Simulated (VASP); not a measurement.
Write the native input for VASP 6.6.1 that does the following.

| Property | Result |
| --- | --- |
| Task | single point |
| Functional | PBE |
| Potentials or basis | VASP PAW PBE potentials, release 64 (Co_sv, O) |
| Cutoff | 700 eV |
| k mesh | 10 × 10 × 10 |
| Occupations | gaussian, width 0.05 eV |
| Spin | collinear spin, antiferromagnetic start |
| Starting moments | [2.81, -2.81, 0.0, 0.0] μB |
| Hubbard terms | Co d U = 3.3 eV |
| Dipole correction | no |
| Further INCAR settings | ALGO = Normal; EDIFF = 1e-06; NBANDS = 35 |

The structure of CoO lies in POSCAR:

```
CoO
1.0
   -2.1310873337     -2.1310873337      4.2920764647
   -4.2920764647     -2.1310873337      2.1310873337
   -2.1310873337     -4.2920764647      2.1310873337
Co O
2 2
Direct
    0.0000000000      0.0000000000      0.0000000000
    0.5000000000      0.5000000000      0.5000000000
    1.2499999983     -0.7500000017     -0.7500000017
    1.7500000017     -0.2499999983     -0.2499999983
```

These files were run (other wordings do the same):

INCAR

```
  PREC = Accurate
  ENCUT = 700
  EDIFF = 1E-6
  ISMEAR = 0
  SIGMA = 0.05
  LREAL = False
  LASPH = True
  NELM = 200
  ALGO = Normal
  ISIF = 2
  LWAVE = False
  LCHARG = False
  ISPIN = 2
  MAGMOM = 2.81 -2.81 0 0
  LORBIT = 11
  LMAXMIX = 4
  LDAU = True
  LDAUTYPE = 2
  LDAUL = 2 -1
  LDAUU = 3.3 0
  LDAUJ = 0 0
  LDAUPRINT = 1
  GGA = PE
  NBANDS = 35
  GGA_COMPAT = False
```

KPOINTS

```
regular mesh
0
Gamma
  10 10 10
```

Potentials or basis: VASP PAW PBE potentials, release 64 (Co_sv, O).

Run with:

```sh
$ cat potpaw_PBE.64/Co_sv/POTCAR potpaw_PBE.64/O/POTCAR > POTCAR
$ mpirun -np 1 vasp_std > vasp.out
```

Results of the run:

* Pressure: -5.9 GPa
* Band gap on the k mesh: zero (filled and empty bands overlap)
* Net moment: 0.00 μB per cell
* Site moments: Co +2.63, -2.63; O +0.00 μB
* Valence electrons inside the program's atomic spheres: Co 14.87; O 4.99

Caveat: the cell stands under tension.

Run time: 24 min on 1 thread of Intel(R) Xeon(R) 6975P-C (Granite Rapids), on a shared host, peak memory 0.63 GiB.
